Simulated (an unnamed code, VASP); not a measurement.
## TaN: VASP beside the unnamed code

```xyz
2
Lattice="0.0000 2.1738 2.1738 2.1738 0.0000 2.1738 2.1738 2.1738 0.0000" Properties=species:S:1:pos:R:3 pbc="T T T"
Ta    2.1738    2.1738    2.1738
N     0.0000    0.0000    0.0000
```

Alike in both runs: functional LDA; k mesh 16 × 16 × 16; occupations gaussian, width 0.1 eV; no spin polarisation.

The unnamed code relaxed the structure, and its values are those at the end. VASP's run is a single point on that final structure, the one shown.

|  | VASP | unnamed code |
| --- | --- | --- |
| version | VASP 6.6.1 | unnamed code |
| potentials or method | VASP PAW LDA potentials, release 64 (Ta_pv, N), cutoff 520 eV | scalar-relativistic, plane waves, PAW |
| valence electrons in the cell | 16 | 18 |

|  | VASP | unnamed code | unnamed code less VASP |
| --- | --- | --- | --- |
| gap on the k mesh at the Fermi level (eV) | none | none | - |
| pressure (GPa) | 2.3 | 0.0 | -2.28 |

LDA's correlation is that of Perdew and Zunger in VASP and of Perdew and Wang (1992) in the unnamed code. A gap of «none» marks a metal or a gap that the smearing closes. VASP's potentials hold 16 valence electrons a cell and the unnamed code's 18, so a difference there can come from the potentials and not from the codes.

Spin-orbit coupling is off throughout.

Run times:

- unnamed code: 11 s of wall time on 1 thread of an AMD EPYC 7R43 (Zen 3), started by `dft run input.yaml --threads 1 --pin off --max-ram 2048MiB --backend cpu --events-out ev --progress --plain --runs-dir out`.

Each time is that of a single run on a shared host, so it is rough. The unnamed code's time covers its whole relaxation, of 4 steps. The unnamed code was a development build. These times show the scale of the cost.
